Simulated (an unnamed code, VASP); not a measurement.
**Ba7B in VASP and in the unnamed code**

```xyz
8
Lattice="0.0000 5.2176 5.2176 5.2176 0.0000 5.2176 5.2176 5.2176 0.0000" Properties=species:S:1:pos:R:3 pbc="T T T"
Ba    2.1856    5.2176    5.2176
Ba    8.2497    5.2176    5.2176
Ba    5.2176    2.1856    5.2176
Ba    5.2176    8.2497    5.2176
Ba    5.2176    5.2176    2.1856
Ba    5.2176    5.2176    8.2497
Ba    5.2176    5.2176    5.2176
B     0.0000    0.0000    0.0000
```

Alike in both runs: task relaxation of cell and atoms; functional PBE; k mesh 4 × 4 × 4; occupations gaussian, width 0.1 eV; no spin polarisation.

```csv
,VASP,unnamed code
version,VASP 6.6.1,unnamed code
potentials or method,"VASP PAW PBE potentials, release 64 (Ba_sv, B)","scalar-relativistic, plane waves, PAW"
plane-wave cutoff (eV),600,420
valence electrons in the cell,73,73
```

|  | VASP | unnamed code | unnamed code less VASP |
| --- | --- | --- | --- |
| gap on the k mesh at the Fermi level, each at its own relaxed structure (eV) | none | none | - |
| relaxed volume (Å³/atom) | 68.08 | 62.81 | -5.269 |
| relaxed length of the cell vector where the two differ most in proportion (Å) | 9.166 | 8.924 | -0.2429 |

A gap of «none» marks a metal or a gap that the smearing closes. One of these differences is far larger than is usual between the two programs; its cause wasn't traced.

Spin-orbit coupling is off throughout. Noted on VASP's run: the volume moved by over 15 %.

Cost of the runs:

|  | VASP | unnamed code |
| --- | --- | --- |
| wall time | not given | 50 s |
| run on | 1 core | 1 thread |
| processor | Intel Xeon Platinum 8259CL (Skylake/Cascade Lake) | Intel Xeon Platinum 8581C (Emerald Rapids) |
| launch command | `mpirun -np 1 vasp_std > vasp.out` | `dft run input.yaml --threads 1 --pin off --max-ram 2560MiB --backend cpu --events-out ev --progress --plain --runs-dir out` |

Each time is that of a single run on a shared host, so it is rough. The unnamed code's time covers its whole relaxation, of 7 steps. The unnamed code was a development build.
